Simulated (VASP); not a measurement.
Here is a VASP 6.6.1 calculation.

INCAR

```
  PREC = Accurate
  ENCUT = 600
  EDIFF = 1E-6
  ISMEAR = -1
  SIGMA = 0.08
  LREAL = F
  LASPH = T
  NELM = 120
  ALGO = Normal
  ISIF = 2
  LWAVE = F
  LCHARG = F
  GGA = PE
  NBANDS = 10
  GGA_COMPAT = F
```

Contents of KPOINTS:

```
Automatic mesh
0
Gamma
  21 21 19
```

POSCAR

```
F
1.0
    2.1192181738      0.0000000000      0.0000000000
   -1.0596090869      1.8352967746      0.0000000000
    0.0000000000      0.0000000000      1.6059945535
F
1
Direct
    0.0000000000      0.0000000000      0.0000000000
```

Potentials or basis: VASP PAW PBE potentials, release 64 (F).

Command:

```bash
$ cat potpaw_PBE.64/F/POTCAR > POTCAR
$ mpirun -np 1 vasp_std > vasp.out
```

Q: Predict the pressure.

A: 109.2 GPa.

Q: Predict the band gap on the k mesh.

A: Zero (an odd number of electrons rules out a gap without spin polarisation).

Stress tensor (GPa, compression positive):
```
108.97   0.00   0.00
  0.00 108.97   0.00
  0.00   0.00 109.58
```

Caveat: the cell stands under pressure; an odd number of electrons without spin polarisation forces a metal; a magnetic or distorted state may lie lower.

The PBE single point behind this took 25 s on one MPI rank of Intel Xeon 8481C. The host was shared, so the time is rough.
